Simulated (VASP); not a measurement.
# Si15GeC15 (a cell with a defect) in VASP: notebook

Si15GeC15 (a cell with a defect) is run at these levels: PBE; tasks: single point.

Program: VASP 6.6.1. These are calculated values, not measurements. Logs are shortened: lines on timing, memory, paths and dates and some standing lists are left out, and cuts for length are marked.

## Step 1: The cell of the first run

The cell holds a defect, 31 atoms: a = 6.188 Å, b = 6.188 Å, c = 10.129 Å, α = 90.00°, β = 90.00°, γ = 120.00°.

## Step 2: Single point, PBE

The input, INCAR:

```
ALGO     = Normal         # electronic algorithm
EDIFF    = 1E-6           # SCF threshold, eV
ENCUT    = 520            # plane-wave cutoff, eV
GGA      = PE             # functional
GGA_COMPAT= False        
ISIF     = 2              # what is computed and relaxed
ISMEAR   = -1             # smearing method
LASPH    = True           # aspherical terms in the spheres
LCHARG   = False          # write CHGCAR
LREAL    = Auto         
LWAVE    = False          # write WAVECAR
NBANDS   = 88             # bands
NELM     = 120            # most SCF steps
PREC     = Accurate       # precision mode
SIGMA    = 0.01           # smearing width, eV
```

The input, KPOINTS:

```
k-points
0
Gamma
  1 1 1
```

The input, POSCAR:

```
Si15GeC15
1.0
    6.1879230300      0.0000000600      0.0000000000
   -3.0939615600      5.3588985100      0.0000000000
    0.0000000000      0.0000000000     10.1287833600
Si Ge C
15 1 15
Direct
    0.3369059619      0.1723451150      0.9349044859
   -0.0124321870     -0.0148823493      0.6980753511
    0.0027016238      0.0086932043      0.1834853145
    0.3403092715      0.6695967414      0.9378308986
    0.1320918204      0.8176947154      0.4428674048
    0.0072086779      0.4996118129      0.6938537187
    0.0077506824      0.5073555684      0.1871671979
    0.8358888092      0.1699964924      0.9391370772
    0.6969401352      0.2989668409      0.4252812847
    0.5005346890      0.0028362116      0.6874714122
    0.4957970494      0.0044341146      0.1845796216
    0.8407382119      0.6657048912      0.9459894303
    0.6859420274      0.9046064130      0.4218050528
    0.5239382409      0.5141995064      0.6928336554
    0.5041475956      0.5054844694      0.1854893064
    0.1420884977      0.3099478351      0.4324908377
    0.3346979641      0.1729508365      0.7411323486
    0.1746353950      0.3420716004      0.2368272590
    0.0035415066      0.0042811036     -0.0033275467
    0.3457365017      0.6708796542      0.7469943557
    0.1603037633      0.8398987184      0.2504324468
   -0.0022107134      0.5020279811      0.5068201992
    0.0093989893      0.5010809580      0.0021508013
    0.8327891674      0.1667713894      0.7499606547
    0.6727003310      0.3385626647      0.2442495719
    0.4696632950     -0.0035998122      0.4994568272
    0.5001231585      0.0040038023     -0.0037875230
    0.8455764998      0.6587122228      0.7673177245
    0.6660164479      0.8403321973      0.2407820281
    0.8787009519      0.8510347675      0.5319869928
    0.5059098222      0.5027053535     -0.0007975292
```

Potentials or basis: VASP PAW PBE potentials, release 64 (Si, Ge_d, C).

On the command line:

```sh
cat potpaw_PBE.64/Si/POTCAR potpaw_PBE.64/Ge_d/POTCAR potpaw_PBE.64/C/POTCAR > POTCAR
mpirun -np 1 vasp_gam > vasp.out
```

OUTCAR:

```text
EDIFF = 1E-6
   ENCUT = 520
   GGA = PE
   ISIF = 2
   ISMEAR = -1
   LASPH = True
   LREAL = Auto
   NELM = 120
   PREC = Accurate

 ion  position               nearest neighbor table
   1  0.337  0.172  0.935-  27 1.88  31 1.89  19 1.89  17 1.96   2 3.04  14 3.06   4 3.07  11 3.08
                            10 3.08  12 3.09   3 3.09   8 3.09   8 3.10  15 3.10  12 3.11   4 3.12
   2  0.988  0.985  0.698-  30 1.85  24 1.88  28 1.89  17 1.91  14 2.89   8 3.04  12 3.04   1 3.04
                             6 3.07  10 3.07   5 3.08  10 3.12   6 3.12
   3  0.003  0.009  0.183-  18 1.87  21 1.88  19 1.89  29 1.90  13 2.97  16 3.00  12 3.03   8 3.04
                            11 3.06   7 3.07  15 3.09   1 3.09  15 3.10   7 3.12  11 3.12   5 3.14
   4  0.340  0.670  0.938-  31 1.89  27 1.89  23 1.89  20 1.93   6 3.05  15 3.06   1 3.07  14 3.08
                            11 3.08  12 3.08   8 3.08   7 3.09  10 3.10   8 3.11  12 3.11   1 3.12
   5  0.132  0.818  0.443-  22 1.82  26 1.90  30 1.91  21 1.96   9 2.99  16 3.02   6 3.07  13 3.07
                             2 3.08   7 3.08   3 3.14
   6  0.007  0.500  0.694-  24 1.87  28 1.87  20 1.89  22 1.90  14 3.04   4 3.05   8 3.05   2 3.07
                             5 3.07  10 3.08  10 3.11  12 3.11   2 3.12
   7  0.008  0.507  0.187-  18 1.85  23 1.87  25 1.89  21 1.90   9 2.95  12 3.00  11 3.05   3 3.07
                            15 3.08   5 3.08   4 3.09   8 3.10  15 3.11   3 3.12  11 3.14
   8  0.836  0.170  0.939-  19 1.88  23 1.89  27 1.89  24 1.92   3 3.04   2 3.04   6 3.05  12 3.05
                             4 3.08  11 3.08   1 3.09   7 3.10   1 3.10   4 3.11  10 3.12  12 3.14
   9  0.697  0.299  0.425-  22 1.84  26 1.85  25 1.87  13 2.41  16 2.72  11 2.92   7 2.95   5 2.99
                            10 3.11
  10  0.501  0.003  0.687-  20 1.88  17 1.88  24 1.89  26 1.91   2 3.07   1 3.08   6 3.08  14 3.09
                            14 3.10   4 3.10  13 3.10   6 3.11   9 3.11   8 3.12   2 3.12
  11  0.496  0.004  0.185-  29 1.88  25 1.89  27 1.91  21 1.92  13 2.88   9 2.92   7 3.05   3 3.06
                            15 3.07   1 3.08   4 3.08   8 3.08  15 3.11   3 3.12   7 3.14
  12  0.841  0.666  0.946-  28 1.81  31 1.87  23 1.87  19 1.89   7 3.00  15 3.02   3 3.03   2 3.04
                             8 3.05  14 3.08   4 3.08   1 3.09   1 3.11   4 3.11   6 3.11   8 3.14
  13  0.686  0.905  0.422-  30 1.78  29 1.87  26 1.87   9 2.41  16 2.68  11 2.88   3 2.97   5 3.07
                            10 3.10
  14  0.524  0.514  0.693-  20 1.88  28 1.88  17 1.90   2 2.89   6 3.04   1 3.06  12 3.08   4 3.08
                            10 3.09  10 3.10
  15  0.504  0.505  0.185-  18 1.84  29 1.88  31 1.89  25 1.89  12 3.02   4 3.06  11 3.07   7 3.08
                             3 3.09   3 3.10   1 3.10   7 3.11  11 3.11
  16  0.142  0.310  0.432-  22 1.96  18 1.99  13 2.68   9 2.72   3 3.00   5 3.02
  17  0.335  0.173  0.741-  10 1.88  14 1.90   2 1.91   1 1.96
  18  0.175  0.342  0.237-  15 1.84   7 1.85   3 1.87  16 1.99
  19  0.004  0.004  0.997-   8 1.88  12 1.89   3 1.89   1 1.89
  20  0.346  0.671  0.747-  14 1.88  10 1.88   6 1.89   4 1.93
  21  0.160  0.840  0.250-   3 1.88   7 1.90  11 1.92   5 1.96
  22  0.998  0.502  0.507-   5 1.82   9 1.84   6 1.90  16 1.96
  23  0.009  0.501  0.002-  12 1.87   7 1.87   8 1.89   4 1.89
  24  0.833  0.167  0.750-   6 1.87   2 1.88  10 1.89   8 1.92
  25  0.673  0.339  0.244-   9 1.87   7 1.89  11 1.89  15 1.89
  26  0.470  0.996  0.499-   9 1.85  13 1.87   5 1.90  10 1.91
  27  0.500  0.004  0.996-   1 1.88   4 1.89   8 1.89  11 1.91
  28  0.846  0.659  0.767-  12 1.81   6 1.87  14 1.88   2 1.89
  29  0.666  0.840  0.241-  13 1.87  11 1.88  15 1.88   3 1.90
  30  0.879  0.851  0.532-  13 1.78   2 1.85   5 1.91
  31  0.506  0.503  0.999-  12 1.87   1 1.89  15 1.89   4 1.89

  LATTYP: Found a hexagonal cell.
 ALAT       =     6.1879230300
 C/A-ratio  =     1.6368631786

  Lattice vectors:

 A1 = (   6.1879230300,   0.0000000600,   0.0000000000)
[... 47 lines left out ...]
   NFREE  =      0    steps in history (QN), initial steepest desc. (CG)
   ISIF   =      2    stress and relaxation
   ISYM   =      2    0-nonsym 1-usesym 2-fastsym
   POTIM  = 0.5000    time-step for ionic-motion
   TEBEG  =    0.0;   TEEND  =   0.0 temperature during run
   PSTRESS=    0.0 pullay stress
   NELECT =     134.0000    total number of electrons
   NUPDOWN=      -1.0000    fix difference up-down
   EMIN   =  10.00;   EMAX   =-10.00  energy-range for DOS
   EFERMI =   0.00;   METHOD = LEGACY
   ISMEAR =    -1;   SIGMA  =   0.01  broadening in eV -4-tet -1-fermi 0-gaus
   EFERMI_NEDOS =   21; number of points for ismear=-14 and -15
   IALGO  =     38    algorithm
   IMIX   =      4    mixing-type and parameters
     AMIX     =   0.40;   BMIX     =  1.00
     AMIX_MAG =   1.60;   BMIX_MAG =  1.00
  volume/ion in A,a.u.               =      10.83        73.12
  Fermi-wavevector in a.u.,A,eV,Ry     =   1.205176  2.277453 19.761775  1.452450
  Thomas-Fermi vector in A             =   2.340880
   LORBIT       =      0    0 simple, 1 ext, 2 COOP (PROOUT), +10 PAW based schemes
   GGA     = PE    functional components
[... 5 lines left out ...]
 non-spin polarized calculation
  energy-cutoff  :      520.00
  volume of cell :      335.88
 maximum number of plane-waves:      4519
 NGX is ok and might be reduce to    48
   NGX = 23   NGY = 23   NGZ = 37

 number of electron     133.9999998 magnetization

 Free energy of the ion-electron system (eV)
  ---------------------------------------------------
  ext. energy  EPLUGINS =         0.00000000
  ---------------------------------------------------
  free energy    TOTEN  =      -208.19406254 eV

  energy without entropy =     -208.19406254  energy(sigma->0) =     -208.19406254

 E-fermi :   9.2124     XC(G=0): -11.1901

 val. band max:        8.9622908356   @ k =   0.0000   0.0000   0.0000
 cond. band min:       9.7815065728   @ k =   0.0000   0.0000   0.0000
 fundamental gap:      0.8192157372
 Fermi energy:         9.2123507551

 k-point     1 :       0.0000    0.0000    0.0000
  band No.  band energies     occupation
      1     -15.7911      2.00000
      2     -15.7723      2.00000
      3     -15.7494      2.00000
      4     -15.7331      2.00000
      5     -15.7012      2.00000
      6      -7.5169      2.00000
[... 71 lines left out ...]
     78      12.2109      0.00000
     79      12.4437      0.00000
 [bands above 79 left out]

------------------------ aborting loop because EDIFF is reached ----------------------------------------

  FORCE on cell =-STRESS in cart. coord.  units (eV):
  Direction    XX          YY          ZZ          XY          YZ          ZX
  --------------------------------------------------------------------------------------
  -------------------------------------------------------------------------------------
  Total       14.5686580     24.8162568      4.8167447    -11.6150217     -3.8343236      3.5320669
  in kB       69.4948162    118.3774927     22.9766386    -55.4055014    -18.2903336     16.8485211
  external PRESSURE =      70.2829825 kB  Pullay stress =       0.0000000 kB

 VOLUME and BASIS-vectors are now :
 -----------------------------------------------------------------------------
  energy-cutoff  :      520.00
  volume of cell :      335.88
      direct lattice vectors                 reciprocal lattice vectors
     6.187923030  0.000000060  0.000000000     0.161605112  0.093302757  0.000000000
    -3.093961560  5.358898510  0.000000000    -0.000000002  0.186605511  0.000000000
     0.000000000  0.000000000 10.128783360     0.000000000  0.000000000  0.098728541

 POSITION                                       TOTAL-FORCE (eV/Angst)
 -----------------------------------------------------------------------------------
      1.55152      0.92358      9.46944        -0.004492     -0.019581      0.051878
      3.06308      5.27915      7.07065         0.026838      0.042127     -0.001832
     -0.01018      0.04659      1.85848        -0.028880     -0.008746      0.016214
      0.03410      3.58830      9.49909         0.004974     -0.015350      0.022087
     -1.71254      4.38194      4.48571        -0.163575     -0.080464      0.169671
     -1.50117      2.67737      7.02789        -0.014795     -0.028689     -0.031331
[... 23 lines left out ...]
      2.80426      4.56061      5.38838         0.625186      0.630534     -0.493531
      1.57518      2.69395     10.12071        -0.004079     -0.021885      0.016697
 -----------------------------------------------------------------------------------
    total drift:                               -0.001916     -0.037996      0.005624

  FREE ENERGIE OF THE ION-ELECTRON SYSTEM (eV)
  ---------------------------------------------------
  free  energy   TOTEN  =      -208.1940625382 eV

  energy  without entropy=     -208.1940625382  energy(sigma->0) =     -208.19406254
```

It took 67 s on 1 thread of Intel Xeon 8481C, shared host; peak memory 0.4 GiB.

What came out:

| Item | Value |
| --- | --- |
| Free energy | -208.1941 eV |
| Pressure | 7.0 GPa |
| Largest force | 1.016 eV/Å |
| Band gap on the k mesh | 0.82 eV |

Forces on the atoms (eV/Å):
```
Si  -0.004 -0.020  0.052
Si   0.027  0.042 -0.002
Si  -0.029 -0.009  0.016
Si   0.005 -0.015  0.022
Si  -0.164 -0.080  0.170
Si  -0.015 -0.029 -0.031
Si  -0.041  0.025  0.019
Si  -0.021 -0.025  0.030
Si   0.254 -0.198 -0.004
Si  -0.064 -0.020  0.054
Si  -0.033 -0.011  0.044
Si  -0.041 -0.017 -0.069
Si   0.071  0.312 -0.047
Si  -0.063 -0.158 -0.027
Si  -0.006  0.004  0.039
Ge  -0.231 -0.050  0.013
C   -0.018 -0.065  0.117
C   -0.024  0.015  0.003
C   -0.024 -0.038 -0.007
C    0.005 -0.021 -0.001
C   -0.062  0.014  0.081
C    0.102 -0.080  0.049
C   -0.040  0.006 -0.040
C   -0.021 -0.041  0.000
C   -0.017  0.006  0.030
C   -0.058 -0.111  0.079
C   -0.006 -0.026  0.038
C   -0.077 -0.012 -0.147
C   -0.026 -0.009 -0.005
C    0.625  0.631 -0.494
C   -0.004 -0.022  0.017
```

Levels at points of the mesh, in eV from the valence-band top:
| k point | band 64 | band 65 | band 66 | band 67 | band 68 | band 69 | band 70 | band 71 |
| --- | --- | --- | --- | --- | --- | --- | --- | --- |
| (0.00, 0.00, 0.00) | -1.30 | -1.22 | -1.02 | 0.00 | 0.82 | 0.97 | 1.10 | 1.48 |

Caveat: the k points lie up to 1.17 Å⁻¹ apart, too coarse for converged energies, forces and pressures.

## Step 3: Single point, PBE

The input, INCAR:

```
PREC = Accurate
ENCUT = 520
EDIFF = 1E-6
ISMEAR = -1
SIGMA = 0.01
LREAL = Auto
LASPH = True
NELM = 120
ALGO = Normal
ISIF = 2
LWAVE = False
LCHARG = False
GGA = PE
NELECT = 132.0
NBANDS = 88
GGA_COMPAT = False
```

The input, KPOINTS:

```
Automatic mesh
0
Gamma
  1 1 1
```

The input, POSCAR:

```
Si15GeC15
1.0
    6.1879230300      0.0000000600      0.0000000000
   -3.0939615600      5.3588985100      0.0000000000
    0.0000000000      0.0000000000     10.1287833600
Si Ge C
15 1 15
Direct
    0.3303881103      0.1686143110      0.9392232672
    0.0015375549     -0.0064334116      0.7178303397
   -0.0068155518      0.0002711379      0.1839702691
    0.3318981156      0.6660984479      0.9384457799
    0.1682669588      0.8187247774      0.4311420084
    0.0092219190      0.4923256140      0.6921852063
   -0.0052619088      0.4962885554      0.1864054085
    0.8269386386      0.1616108140      0.9406990614
    0.6873931534      0.3555043924      0.4348128342
    0.4968189057     -0.0028173756      0.6878205163
    0.4896934161      0.0085140576      0.1840898293
    0.8353015845      0.6618873157      0.9448077484
    0.6369390100      0.8491076950      0.4212081400
    0.5217848173      0.5161868551      0.6955817643
    0.4964235172      0.5022071169      0.1844998490
    0.1812316071      0.3164206200      0.4359171130
    0.3362286970      0.1743031666      0.7434112008
    0.1654833042      0.3304750009      0.2401579650
   -0.0040731844     -0.0029795302     -0.0019179006
    0.3400053220      0.6671400798      0.7476954271
    0.1539682374      0.8290890343      0.2474923109
    0.0106313055      0.4889413364      0.5041710163
   -0.0003921930      0.4933668729     -0.0003873121
    0.8291293047      0.1547984066      0.7468102270
    0.6639081566      0.3406330530      0.2480158683
    0.4905863583      0.0177525233      0.4975964853
    0.4923151103      0.0012883189     -0.0038234602
    0.8502253982      0.6630076950      0.7591228607
    0.6559791748      0.8428571566      0.2404424020
    0.6376418239      0.6056033634      0.5123398157
    0.5001645222      0.5009527546     -0.0029851562
```

Potentials or basis: VASP PAW PBE potentials, release 64 (Si, Ge_d, C).

On the command line:

```sh
cat potpaw_PBE.64/Si/POTCAR potpaw_PBE.64/Ge_d/POTCAR potpaw_PBE.64/C/POTCAR > POTCAR
mpirun -np 1 vasp_gam > vasp.out
```

It took 80 s on 1 thread of Intel Xeon 8481C, shared host; peak memory 0.4 GiB.

It converged, with:

| Quantity | Value |
| --- | --- |
| Free energy | -227.4160 eV |
| Largest force | 3.007 eV/Å |

Forces on the atoms (eV/Å):
```
Si   0.062  0.066  0.009
Si   0.182  0.348  0.374
Si   0.050  0.032 -0.027
Si   0.022  0.009 -0.046
Si   0.654  0.237 -0.084
Si  -0.017  0.145 -0.025
Si   0.005 -0.008 -0.020
Si   0.018  0.019  0.037
Si   0.084 -0.017  0.062
Si   0.016  0.028  0.079
Si   0.124  0.018  0.048
Si  -0.017  0.090 -0.100
Si   0.213 -0.208  0.160
Si   0.046  0.211 -0.499
Si   0.072  0.019 -0.006
Ge  -0.151  0.174 -0.040
C    0.155  0.171  0.055
C    0.036  0.042 -0.028
C    0.047  0.059  0.011
C   -0.041  0.031  0.040
C    0.083 -0.001 -0.035
C   -0.284  0.254 -0.036
C   -0.045  0.050 -0.064
C    0.021  0.084  0.001
C    0.044 -0.015 -0.005
C    0.291  0.075  0.012
C    0.062 -0.008  0.041
C    0.021  0.288 -0.251
C    0.192 -0.007  0.050
C   -1.990 -2.231  0.322
C    0.046  0.045 -0.032
```

Levels at points of the mesh, in eV from the Fermi level:
```tsv
k point	band 62	band 63	band 64	band 65	band 66	band 67	band 68	band 69	band 70	band 71
(0.00, 0.00, 0.00)	-0.88	-0.79	-0.50	-0.34	-0.28	1.55	1.91	1.96	2.08	2.17
```

Caveat: the k points lie up to 1.17 Å⁻¹ apart, too coarse for converged energies, forces and pressures; the cell carries a net charge on a neutralising background, which shifts energy and pressure; the cell is charged against a uniform background, so pressure and absolute levels hang on convention.

## Step 4: Single point, PBE

The input, INCAR:

```
SYSTEM = Si15GeC15
PREC = Accurate ; ENCUT = 520
EDIFF = 1E-6 ; ISMEAR = -1
SIGMA = 0.01 ; LREAL = Auto
LASPH = .True. ; NELM = 120
ALGO = Normal ; ISIF = 2
LWAVE = .False. ; LCHARG = .False.
GGA = PE ; NBANDS = 88
GGA_COMPAT = .False.
```

The input, KPOINTS:

```
Automatic mesh
0
Gamma
  1 1 1
  0 0 0
```

The input, POSCAR:

```
Si15GeC15
1.0
    6.1879230300      0.0000000600      0.0000000000
   -3.0939615600      5.3588985100      0.0000000000
    0.0000000000      0.0000000000     10.1287833600
Si Ge C
15 1 15
Direct
    0.3278793131      0.1648116639      0.9339613322
   -0.0242481306     -0.0396105651      0.6881540213
   -0.0046193095     -0.0010287561      0.1849669337
    0.3327507178      0.6679255025      0.9399482309
    0.2030162941      0.8141307359      0.4268874006
    0.0050610280      0.4907278977      0.6950974021
   -0.0055845119      0.4970056804      0.1872226834
    0.8334854058      0.1620170541      0.9374192006
    0.6906028660      0.3807689126      0.4457722946
    0.4990376915     -0.0003381348      0.6874121750
    0.4995962968      0.0121237545      0.1853512839
    0.8353139314      0.6591899330      0.9462367453
    0.5988588051      0.8155939053      0.4211567025
    0.5149399114      0.5108691579      0.6978492627
    0.4913915901      0.5014407281      0.1831283121
    0.1929195638      0.3583643140      0.4301225374
    0.3224614519      0.1609304560      0.7381192523
    0.1568109960      0.3275352178      0.2356669024
   -0.0015335887     -0.0053079938     -0.0011148427
    0.3369066143      0.6689094733      0.7513263666
    0.1657463857      0.8327711342      0.2450561841
    0.0081129499      0.5083764872      0.5075871225
    0.0014208913      0.4933650068      0.0029088390
    0.8315327032      0.1511219047      0.7452863519
    0.6634647031      0.3489414768      0.2525999332
    0.5084984169      0.0350980652      0.4989025651
    0.4992074538      0.0055651306     -0.0036379493
    0.8398084808      0.6445749893      0.7691359093
    0.6602048648      0.8383271211      0.2395343956
    0.6821894561      0.6533723213      0.5391733445
    0.4966365155      0.4983001572     -0.0032922019
```

On the command line:

```sh
cat potpaw_PBE.64/Si/POTCAR potpaw_PBE.64/Ge_d/POTCAR potpaw_PBE.64/C/POTCAR > POTCAR
mpirun -np 1 vasp_gam > vasp.out
```

It took 92 s on 1 thread of Intel Xeon (Emerald Rapids), shared host; peak memory 0.4 GiB.

Results (log left out):

```
Free energy            : -208.0951 eV
Pressure               : 6.2 GPa
Largest force          : 0.055 eV/Å
Band gap on the k mesh : 1.19 eV
```

Forces in eV/Å, atoms in the order of the input:
```
Si  -0.004 -0.009 -0.006
Si   0.004 -0.001 -0.010
Si   0.001  0.005  0.001
Si   0.000  0.002  0.000
Si   0.030 -0.014  0.002
Si  -0.011 -0.005  0.000
Si   0.005 -0.003  0.003
Si  -0.001 -0.008  0.000
Si   0.004  0.008  0.008
Si  -0.001  0.003  0.002
Si   0.002 -0.005 -0.005
Si   0.001  0.009  0.000
Si  -0.023  0.012  0.004
Si   0.005 -0.006  0.017
Si  -0.003  0.000 -0.003
Ge  -0.020 -0.013 -0.008
C    0.012  0.013 -0.008
C    0.009  0.001  0.015
C   -0.004  0.003  0.004
C    0.003  0.005 -0.008
C   -0.011  0.004  0.009
C    0.009 -0.005 -0.006
C   -0.005  0.013 -0.002
C   -0.011  0.015 -0.005
C    0.004  0.021 -0.007
C   -0.001  0.003 -0.001
C    0.005 -0.002  0.004
C   -0.016 -0.053  0.003
C    0.002 -0.012 -0.004
C    0.008  0.007 -0.008
C    0.005  0.010  0.008
```

Stress tensor (GPa, compression positive):
```
15.06 -0.78  2.65
-0.78  0.81 -2.18
 2.65 -2.18  2.74
```

Levels at points of the mesh, in eV from the valence-band top:
```
           k point  band 64  band 65  band 66  band 67  band 68  band 69  band 70  band 71
(0.00, 0.00, 0.00)    -0.88    -0.82    -0.59     0.00     1.19     1.31     1.49     1.91
```

Caveat: the k points lie up to 1.17 Å⁻¹ apart, too coarse for converged energies, forces and pressures.
